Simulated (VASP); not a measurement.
# SiC (F-43m) in VASP: further runs, part 2 of 2

VASP 6.6.1. Earlier steps stand in the parts before.

## Step 4: Single point, r2SCAN

This run uses another cell than the first one, of 10.34 Å³/atom.

POSCAR reads:

```
SiC
1.0
    0.0000000000      2.1783055681      2.1783055681
    2.1783055681      0.0000000000      2.1783055681
    2.1783055681      2.1783055681      0.0000000000
Si C
1 1
Direct
    0.0000000000      0.0000000000      0.0000000000
    0.2500000000      0.2500000000      0.2500000000
```

INCAR.step1 reads:

```
PREC     = Accurate       # precision mode
ENCUT    = 660            # plane-wave cutoff, eV
ISMEAR   = 0              # smearing method
SIGMA    = 0.02           # smearing width, eV
LREAL    = F              # projectors in reciprocal space
LASPH    = T              # aspherical terms in the spheres
NELM     = 120            # most SCF steps
NBANDS   = 11             # bands
GGA      = PE             # functional
ALGO     = Normal         # electronic algorithm
EDIFF    = 1E-5           # SCF threshold, eV
LWAVE    = T              # write WAVECAR
LCHARG   = F              # write CHGCAR
GGA_COMPAT= F
```

INCAR.step2 reads:

```
PREC     = Accurate       # precision mode
ENCUT    = 660            # plane-wave cutoff, eV
EDIFF    = 1E-6           # SCF threshold, eV
ISMEAR   = 0              # smearing method
SIGMA    = 0.02           # smearing width, eV
LREAL    = F              # projectors in reciprocal space
LASPH    = T              # aspherical terms in the spheres
NELM     = 120            # most SCF steps
ALGO     = Normal         # electronic algorithm
ISIF     = 2              # what is computed and relaxed
LWAVE    = F              # write WAVECAR
LCHARG   = F              # write CHGCAR
METAGGA  = R2SCAN         # meta-GGA
LMIXTAU  = T            
NBANDS   = 11             # bands
ISTART   = 1            
GGA_COMPAT= F
```

KPOINTS reads:

```
regular mesh
0
Gamma
  10 10 10
```

Potentials or basis: VASP PAW PBE potentials, release 64 (Si, C).

Run with:

```bash
cat potpaw_PBE.64/Si/POTCAR potpaw_PBE.64/C/POTCAR > POTCAR
cp INCAR.step1 INCAR
mpirun -np 1 vasp_std > vasp.out
cp INCAR.step2 INCAR
mpirun -np 1 vasp_std > vasp.out
```

OUTCAR:

```text
PREC = Accurate
   ENCUT = 660
   EDIFF = 1E-6
   ISMEAR = 0
   LREAL = F
   LASPH = T
   NELM = 120
   ISIF = 2
   METAGGA = R2SCAN
   ISTART = 1

 ion  position               nearest neighbor table
   1  0.000  0.000  0.000-   2 1.89   2 1.89   2 1.89   2 1.89
   2  0.250  0.250  0.250-   1 1.89   1 1.89   1 1.89   1 1.89

  LATTYP: Found a face centered cubic cell.
 ALAT       =     4.3566111362

  Lattice vectors:

 A1 = (   0.0000000000,   2.1783055681,   2.1783055681)
 A2 = (   2.1783055681,   0.0000000000,   2.1783055681)
 A3 = (   2.1783055681,   2.1783055681,   0.0000000000)

Analysis of symmetry for initial positions (statically):
=====================================================================
 Subroutine PRICEL returns:
 Original cell was already a primitive cell.

 Routine SETGRP: Setting up the symmetry group for a
 face centered cubic supercell.

 Subroutine GETGRP returns: Found 24 space group operations
 (whereof 24 operations were pure point group operations)
 out of a pool of 48 trial point group operations.

The static configuration has the point symmetry T_d .

Analysis of symmetry for dynamics (positions and initial velocities):
=====================================================================
 Subroutine PRICEL returns:
 Original cell was already a primitive cell.

 Routine SETGRP: Setting up the symmetry group for a
 face centered cubic supercell.

 Subroutine GETGRP returns: Found 24 space group operations
 (whereof 24 operations were pure point group operations)
 out of a pool of 48 trial point group operations.

The dynamic configuration has the point symmetry T_d .

 Subroutine INISYM returns: Found 24 space group operations
 (whereof 24 operations are pure point group operations),
 and found     1 'primitive' translations

----------------------------------------------------------------------------------------

                                     Primitive cell

[... 117 lines left out ...]
   AEXX    =    0.0000 exact exchange contribution
   IVDW    =     0    specifies the selected vdW correction
   LEPSILON=     F    determine dielectric tensor
   LRPA    =     F    only Hartree local field effects (RPA)
 non-spin polarized calculation
 Gauss-broadening in eV      SIGMA  =   0.02
  energy-cutoff  :      660.00
  volume of cell :       20.67
 maximum number of plane-waves:       821
 NGX is ok and might be reduce to    28

 number of electron       8.0000000 magnetization

 Free energy of the ion-electron system (eV)
  ---------------------------------------------------
  ext. energy  EPLUGINS =         0.00000000
  ---------------------------------------------------
  free energy    TOTEN  =       -19.33151023 eV

  energy without entropy =      -19.33151023  energy(sigma->0) =      -19.33151023

 E-fermi :   8.0930     XC(G=0): -11.9383

 val. band max:        7.9908764476   @ k =   0.0000   0.0000   0.0000
 cond. band min:       9.7173215663   @ k =   0.5000   0.5000   0.0000
 fundamental gap:      1.7264451186
 Fermi energy:         8.0930210993

 k-point     1 :       0.0000    0.0000    0.0000
  band No.  band energies     occupation
      1      -8.1948      2.00000
      2       7.9909      2.00000
      3       7.9909      2.00000
      4       7.9909      2.00000
      5      14.8378      0.00000
      6      15.8494      0.00000
      7      15.8494      0.00000
      8      15.8494      0.00000
      9      23.2076      0.00000
     10      23.2076      0.00000
     11      25.7714      0.00000
[... 309 lines left out ...]
 k-point    24 :       0.4000    0.3000    0.0000
  band No.  band energies     occupation
      1      -4.9584      2.00000
      2       2.1550      2.00000
      3       4.7183      2.00000
      4       5.2441      2.00000
      5      11.2908      0.00000
      6      14.1580      0.00000
      7      20.5011      0.00000
      8      20.8047      0.00000
      9      22.8455      0.00000
     10      27.0876      0.00000
     11      30.5021      0.00000

 [... further k-points ...]

------------------------ aborting loop because EDIFF is reached ----------------------------------------

  FORCE on cell =-STRESS in cart. coord.  units (eV):
  Direction    XX          YY          ZZ          XY          YZ          ZX
  --------------------------------------------------------------------------------------
  -------------------------------------------------------------------------------------
  Total       -0.0560749     -0.0560749     -0.0560749      0.0000000      0.0000000      0.0000000
  in kB       -4.3460328     -4.3460328     -4.3460328      0.0000000      0.0000000      0.0000000
  external PRESSURE =      -4.3460328 kB  Pullay stress =       0.0000000 kB

 VOLUME and BASIS-vectors are now :
 -----------------------------------------------------------------------------
  energy-cutoff  :      660.00
  volume of cell :       20.67
      direct lattice vectors                 reciprocal lattice vectors
     0.000000000  2.178305568  2.178305568    -0.229536208  0.229536208  0.229536208
     2.178305568  0.000000000  2.178305568     0.229536208 -0.229536208  0.229536208
     2.178305568  2.178305568  0.000000000     0.229536208  0.229536208 -0.229536208

 POSITION                                       TOTAL-FORCE (eV/Angst)
 -----------------------------------------------------------------------------------
      0.00000      0.00000      0.00000        -0.000000     -0.000000      0.000000
      1.08915      1.08915      1.08915         0.000000      0.000000     -0.000000
 -----------------------------------------------------------------------------------
    total drift:                               -0.000000     -0.000000     -0.000000

  FREE ENERGIE OF THE ION-ELECTRON SYSTEM (eV)
  ---------------------------------------------------
  free  energy   TOTEN  =       -19.3315102336 eV

  energy  without entropy=      -19.3315102336  energy(sigma->0) =      -19.33151023
```

OUTCAR.step1:

```text
PREC = Accurate
   ENCUT = 660
   ISMEAR = 0
   LREAL = F
   LASPH = T
[... 557 lines left out ...]
 -----------------------------------------------------------------------------------
      0.00000      0.00000      0.00000         0.000000      0.000000      0.000000
      1.08915      1.08915      1.08915        -0.000000     -0.000000     -0.000000
 -----------------------------------------------------------------------------------
    total drift:                               -0.000000     -0.000000     -0.000000

  FREE ENERGIE OF THE ION-ELECTRON SYSTEM (eV)
  ---------------------------------------------------
  free  energy   TOTEN  =       -15.0606069932 eV

  energy  without entropy=      -15.0606069932  energy(sigma->0) =      -15.06060699
```

Wall time 55 s (1 thread of Intel Xeon 8481C, shared host); peak memory 0.16 GiB.

What came out:

```yaml
Free_energy: -19.3315 eV
Pressure: -0.4 GPa
Band_gap_on_the_k_mesh: 1.73 eV (least direct gap 5.06 eV)
```

Caveat: the PAW data sets were made with another functional, which shifts forces and pressure a little. A k mesh can miss the band edges.

## Step 5: Overview

```csv
task,cell,k mesh,smearing,gap on the mesh (eV),pressure (GPa)
relaxation of cell and atoms,"relaxed from a = 3.083 Å, angles 60.0°, 2 atoms",10 × 10 × 10,gaussian 0.02 eV,1.73,0.0
single point,"a = 3.083 Å, angles 60.0°, 2 atoms",8 × 8 × 8,gaussian 0.1 eV,1.73,-1.0
single point,"a = 3.081 Å, angles 60.0°, 2 atoms",10 × 10 × 10,gaussian 0.02 eV,1.73,-0.4
```

Alike in all rows: level r2SCAN; potentials or basis VASP PAW PBE potentials, release 64 (Si, C); no spin polarisation; cutoff (eV) 660.

Caveats: the PAW data sets were made with another functional, which shifts forces and pressure a little.

Absolute energies hang on the potentials; compare differences alone.
